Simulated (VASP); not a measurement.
Wanted: the native input for a VASP 6.6.1 run.

```
Task                   : single point
Functional             : r2SCAN
Potentials or basis    : VASP PAW PBE potentials, release 64 (Se)
Cutoff                 : 520 eV
k mesh                 : 7 × 7 × 6
Occupations            : fermi-dirac, width 0.05 eV
Spin                   : no spin polarisation
Dipole correction      : no
Further INCAR settings : ALGO = Normal; EDIFF = 1e-07; NBANDS = 16
```

Crystal: Se.

```
CELL_PARAMETERS angstrom
4.36620 0.00000 0.00000
-2.18310 3.78124 0.00000
0.00000 0.00000 4.95360
ATOMIC_POSITIONS crystal
Se 0.77460 0.77460 0.00000
Se 0.00000 0.22540 0.66667
Se 0.22540 0.00000 0.33333
```

One way to write it, as run:

POSCAR

```
Se
1.0
    4.3662000000      0.0000000000      0.0000000000
   -2.1831000000      3.7812401180      0.0000000000
    0.0000000000      0.0000000000      4.9536000000
Se
3
Direct
    0.7746000000      0.7746000000      0.0000000000
    0.0000000000      0.2254000000      0.6666666667
    0.2254000000      0.0000000000      0.3333333333
```

INCAR.step1

```
PREC     = Accurate       # precision mode
ENCUT    = 520            # plane-wave cutoff, eV
ISMEAR   = -1             # smearing method
SIGMA    = 0.05           # smearing width, eV
LREAL    = False          # projectors in reciprocal space
LASPH    = True           # aspherical terms in the spheres
NELM     = 100            # most SCF steps
NBANDS   = 16             # bands
GGA      = PE             # functional
ALGO     = Normal         # electronic algorithm
EDIFF    = 1E-4           # SCF threshold, eV
LWAVE    = True           # write WAVECAR
LCHARG   = False          # write CHGCAR
```

INCAR.step2

```
PREC     = Accurate       # precision mode
ENCUT    = 520            # plane-wave cutoff, eV
EDIFF    = 1E-7           # SCF threshold, eV
ISMEAR   = -1             # smearing method
SIGMA    = 0.05           # smearing width, eV
LREAL    = False          # projectors in reciprocal space
LASPH    = True           # aspherical terms in the spheres
NELM     = 100            # most SCF steps
ALGO     = Normal         # electronic algorithm
ISIF     = 2              # what is computed and relaxed
LWAVE    = False          # write WAVECAR
LCHARG   = False          # write CHGCAR
METAGGA  = R2SCAN         # meta-GGA
LMIXTAU  = True         
NBANDS   = 16             # bands
ISTART   = 1
```

KPOINTS

```
Automatic mesh
0
Gamma
  7 7 6
```

Potentials or basis: VASP PAW PBE potentials, release 64 (Se).

The run is started by

```console
$ cat potpaw_PBE.64/Se/POTCAR > POTCAR
$ cp INCAR.step1 INCAR
$ mpirun -np 1 vasp_std > vasp.out
$ cp INCAR.step2 INCAR
$ mpirun -np 1 vasp_std > vasp.out
```

It gave:

```yaml
Pressure: 1.3 GPa
Largest_force: 0.056 eV/Å
Band_gap_on_the_k_mesh: 1.45 eV (least direct gap 1.70 eV)
```

Caveat: the PAW data sets were made with another functional, which shifts forces and pressure a little.

Wall time 66 s on 1 thread of Intel(R) Xeon(R) 6975P-C (Granite Rapids) (shared host), peak memory 0.22 GiB.
